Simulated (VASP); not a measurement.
Wanted: the native input for a VASP 6.6.1 run.

| Item | Value |
| --- | --- |
| Task | single point |
| Functional | PBE |
| Potentials or basis | VASP PAW PBE potentials, release 64 (Ta_pv, O) |
| Cutoff | 600 eV |
| k mesh | 4 × 4 × 4 |
| Occupations | gaussian, width 0.2 eV |
| Spin | no spin polarisation |
| Dipole correction | no |
| Further INCAR settings | ALGO = Normal; EDIFF = 1e-06; NBANDS = 26 |

The structure of TaO4 lies in POSCAR:

```
TaO4
1.0
    3.9505837217      0.0000000000      0.0000000000
    0.0000000000      3.9505837217      0.0000000000
    0.0000000000      0.0000000000      3.9505837217
Ta O
1 4
Direct
    0.5000000000      0.5000000000      0.5000000000
    0.0000000000      0.0000000000      0.0000000000
    0.5000000000      0.5000000000      0.0000000000
    0.5000000000      0.0000000000      0.5000000000
    0.0000000000      0.5000000000      0.5000000000
```

The cell was generated, and may not be a known phase.

The input as run:

INCAR

```
SYSTEM = TaO4
  PREC = Accurate
  ENCUT = 600
  EDIFF = 1E-6
  ISMEAR = 0
  SIGMA = 0.2
  LREAL = .FALSE.
  LASPH = .TRUE.
  NELM = 120
  ALGO = Normal
  ISIF = 2
  LWAVE = .FALSE.
  LCHARG = .FALSE.
  GGA = PE
  NBANDS = 26
  GGA_COMPAT = .FALSE.
```

KPOINTS

```
regular mesh
0
G
  4 4 4
  0 0 0
```

Potentials or basis: VASP PAW PBE potentials, release 64 (Ta_pv, O).

Launch:

```sh
$ cat potpaw_PBE.64/Ta_pv/POTCAR potpaw_PBE.64/O/POTCAR > POTCAR
$ mpirun -np 1 vasp_std > vasp.out
```

Results of the run:

```
Pressure               : 0.4 GPa
Band gap on the k mesh : zero (an odd number of electrons rules out a gap without spin polarisation)
```

Caveat: the k points lie up to 0.40 Å⁻¹ apart, too coarse for converged energies and pressures of a metal; spin-orbit coupling is left out, which moves the levels of the heavy elements; an odd number of electrons without spin polarisation forces a metal; a magnetic or distorted state may lie lower.

Run time: 47 s on 1 thread of Intel Xeon 8481C, with other jobs on the host, peak memory 0.18 GiB.
